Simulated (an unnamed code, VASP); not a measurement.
ScAl3P2: VASP beside the unnamed code

```xyz
6
Lattice="5.6503 0.0000 0.0000 -2.8251 4.8933 0.0000 0.0000 0.0000 3.6740" Properties=species:S:1:pos:R:3 pbc="T T T"
Sc    0.0000    0.0000    0.0000
Al    2.8251    0.0000    1.8370
Al   -1.4126    2.4466    1.8370
Al    1.4126    2.4466    1.8370
P     2.8251    1.6311    0.0000
P     0.0000    3.2622    0.0000
```

Change from the starting cell: species swapped into the NdSi2Rh3 type (P6/mmm, No. 191).

Alike in both runs: task relaxation of cell and atoms; functional PBE; k mesh 12 × 12 × 10; occupations gaussian, width 0.1 eV; no spin polarisation.

|  | VASP | unnamed code |
| --- | --- | --- |
| version | VASP 6.6.1 | unnamed code |
| potentials or method | VASP PAW PBE potentials, release 64 (Sc_sv, Al, P) | scalar-relativistic, plane waves, PAW |
| plane-wave cutoff (eV) | 600 | 420 |
| valence electrons in the cell | 30 | 30 |

|  | VASP | unnamed code | unnamed code less VASP |
| --- | --- | --- | --- |
| gap on the k mesh at the Fermi level, each at its own relaxed structure (eV) | none | none | - |
| relaxed volume (Å³/atom) | 17.06 | 17.05 | -0.012 |
| relaxed length of the cell vector where the two differ most in proportion (Å) | 5.350 | 5.348 | -0.0017 |

A gap of «none» marks a metal or a gap that the smearing closes.

Cost of the runs:

|  | VASP | unnamed code |
| --- | --- | --- |
| wall time | not given | 267 s |
| run on | 1 core | 1 thread |
| processor | Intel Xeon Platinum 8259CL (Skylake/Cascade Lake) | AMD EPYC (Zen 3) |
| launch command | `mpirun -np 1 vasp_std > vasp.out` | `dft run input.yaml --threads 1 --pin off --max-ram 2560MiB --backend cpu --events-out ev --progress --plain --runs-dir out` |

Each time is that of a single run on a host shared with other jobs, which can slow it. The unnamed code's time covers its whole relaxation, of 10 steps. The unnamed code was a development build.
